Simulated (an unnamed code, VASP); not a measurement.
HgC4F6: VASP beside the unnamed code

```
Hg C F
1.0
     5.37769   -0.05982   -0.03005
    -1.90151    5.92757    0.09766
    -2.30094   -2.40549    6.11020
Hg C F
1 4 6
Direct
  0.00000 0.00000 0.00000
  0.20411 0.13290 0.81827
  0.79589 0.86710 0.18173
  0.18474 0.31133 0.74462
  0.81526 0.68867 0.25538
  0.37393 0.02943 0.76538
  0.62607 0.97057 0.23462
  0.31572 0.39504 0.62733
  0.68428 0.60496 0.37267
  0.02587 0.42768 0.78023
  0.97413 0.57232 0.21977
```

Alike in both runs: functional PBE; k mesh 4 × 4 × 4; occupations gaussian, width 0.1 eV; no spin polarisation.

The unnamed code relaxed the structure, and its values are those at the end. VASP's run is a single point on that final structure, the one shown.

|  | VASP | unnamed code |
| --- | --- | --- |
| version | VASP 6.6.1 | unnamed code |
| potentials or method | VASP PAW PBE potentials, release 64 (Hg_sv_GW, C, F) | scalar-relativistic, plane waves, PAW |
| plane-wave cutoff (eV) | 700 | 420 |
| valence electrons in the cell | 78 | 78 |

|  | VASP | unnamed code | unnamed code less VASP |
| --- | --- | --- | --- |
| gap on the k mesh at the Fermi level (eV) | 3.57 | 3.56 | -0.013 |
| least direct gap on the mesh (eV) | 3.82 | 3.81 | -0.010 |
| pressure (GPa) | 0.6 | 0.2 | -0.44 |
| rms of the force components (eV/Å) | 0.216 | 0.010 | -0.2059 |

One of these differences is far larger than is usual between the two programs; its cause wasn't traced. The functional is the same, so the differences come from potentials, cutoffs and numerics.

Spin-orbit coupling is off throughout.

Time and hardware:

- unnamed code: 244 s of wall time on 1 thread of an Intel Xeon Platinum 8259CL (Skylake/Cascade Lake), started by `dft run input.yaml --threads 1 --pin off --max-ram 2560MiB --backend cpu --events-out ev --progress --plain --runs-dir out`.

Each run was timed once on a shared host, so it is rough. The unnamed code's time covers its whole relaxation, of 12 steps. The unnamed code was a development build. These times show the scale of the cost.
